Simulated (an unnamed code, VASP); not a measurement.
**Two plane-wave programs on BN**

File INCAR:

```
SYSTEM = BN
PREC = Accurate ; ENCUT = 520
EDIFF = 1E-6 ; ISMEAR = 0
SIGMA = 0.05 ; LREAL = .False.
LASPH = .True. ; NELM = 100
ALGO = Normal ; ISIF = 2
LWAVE = .False. ; LCHARG = .False.
NBANDS = 16
```

KPOINTS

```
Automatic mesh
0
Gamma
  12 12 4
  0 0 0
```

File POSCAR:

```
BN
1.0
    2.4060776223      0.0000000000      0.0000000000
   -1.2030388112      2.0837243444      0.0000000000
    0.0000000000      0.0000000000      6.2805138418
B N
2 2
Direct
    0.3333333333      0.6666666667      0.2500000000
    0.6666666667      0.3333333333      0.7500000000
    0.3333333333      0.6666666667      0.7500000000
    0.6666666667      0.3333333333      0.2500000000
```

Input for the unnamed code:

```yaml
crystal:
  lattice:
    - [2.4060776223, 0.0, 0.0]
    - [-1.2030388112, 2.0837243444, 0.0]
    - [0.0, 0.0, 6.2805138418]
  atoms:
    - { symbol: B, position: [0.3333333333, 0.6666666667, 0.25] }
    - { symbol: B, position: [0.6666666667, 0.3333333333, 0.75] }
    - { symbol: "N", position: [0.3333333333, 0.6666666667, 0.75] }
    - { symbol: "N", position: [0.6666666667, 0.3333333333, 0.25] }
basis:
  ecutwfc: 520.0
kpoints:
  mp_grid: { grid: [12, 12, 4] }
hamiltonian:
  xc: lda
  pseudopotentials: { kind: paw, paw: { folder: soft_1 } }
scf:
  occupations: { method: gaussian, width: 0.05 }
output:
  forces: true
  stress: true
  eigenvalues: true
```

Alike in both runs: task single point; functional LDA; k mesh 12 × 12 × 4; occupations gaussian, width 0.05 eV; no spin polarisation.

```csv
,VASP,unnamed code
version,VASP 6.6.1,unnamed code
potentials or method,"VASP PAW LDA potentials, release 64 (B, N), cutoff 520 eV","scalar-relativistic, plane waves, PAW"
valence electrons in the cell,16,16
```

|  | VASP | unnamed code | unnamed code less VASP |
| --- | --- | --- | --- |
| gap on the k mesh at the Fermi level (eV) | 4.13 | 4.15 | +0.015 |
| least direct gap on the mesh (eV) | 4.59 | 4.61 | +0.014 |

LDA's correlation is that of Perdew and Zunger in VASP and of Perdew and Wang (1992) in the unnamed code.

Time and hardware:

|  | unnamed code | VASP |
| --- | --- | --- |
| wall time | 1.1 s | not given |
| run on | 1 thread | 1 core |
| processor | Intel Xeon 6975P-C (Granite Rapids) | Intel Xeon 6975P-C (Granite Rapids) |
| launch command | `dft run input.yaml --threads 1 --pin off --max-ram 2048MiB --backend cpu --events-out ev --progress --plain --runs-dir out` | `mpirun -np 1 vasp_std > vasp.out` |

Each time is that of a single run on a host shared with other jobs, which can slow it. A run may also have computed things that aren't shown. The unnamed code was a development build. These times show the scale of the cost.
